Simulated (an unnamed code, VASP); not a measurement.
# Two plane-wave programs on TiO2

```
CELL_PARAMETERS angstrom
2.71354 -2.71362 -0.02025
2.71354 2.71362 -0.02025
-2.67673 0.00000 4.93584
ATOMIC_POSITIONS crystal
Ti 0.12501 0.87499 0.25000
Ti 0.87499 0.12501 0.75000
O 0.33022 0.08025 0.66046
O 0.66978 0.91975 0.33954
O 0.91975 0.66978 0.83954
O 0.08025 0.33022 0.16046
```

Alike in both runs: task single point; functional PBE; k mesh 6 × 6 × 6; occupations gaussian, width 0.05 eV; no spin polarisation; Hubbard terms Ti d U = 4.0 eV.

|  | VASP | unnamed code |
| --- | --- | --- |
| version | VASP 6.6.1 | unnamed code |
| potentials or method | VASP PAW PBE potentials, release 64 (Ti_sv, O) | scalar-relativistic, plane waves, PAW |
| plane-wave cutoff (eV) | 520 | 520 |
| valence electrons in the cell | 48 | 48 |

```csv
,VASP,unnamed code,unnamed code less VASP
gap on the k mesh at the Fermi level (eV),2.68,2.64,-0.038
least direct gap on the mesh (eV),2.92,2.87,-0.049
pressure (GPa),0.9,-3.1,-3.96
"traceless stress, the component that is largest in VASP (GPa)",-0.74,-0.14,+0.598
rms of the force components (eV/Å),0.030,0.039,+0.0094
```

The programs project onto different local orbitals, so the same U acts differently, and such runs can settle in different states. Atom by atom the forces differ by 0.069 eV/Å (rms over components).

Time and hardware:

|  | VASP | unnamed code |
| --- | --- | --- |
| wall time | not given | 8 s |
| run on | 1 core | 4 threads |
| processor | Intel Xeon 8259CL | Arm Neoverse N1 |
| launch command | `mpirun -np 1 vasp_std > vasp.out` | `dft run input.yaml --threads 4 --pin off --max-ram 8192MiB --backend cpu --events-out ev --progress --plain --runs-dir out` |

Each time is that of a single run on a shared host, so it is rough. A run may also have computed things that aren't shown. The unnamed code was a development build.
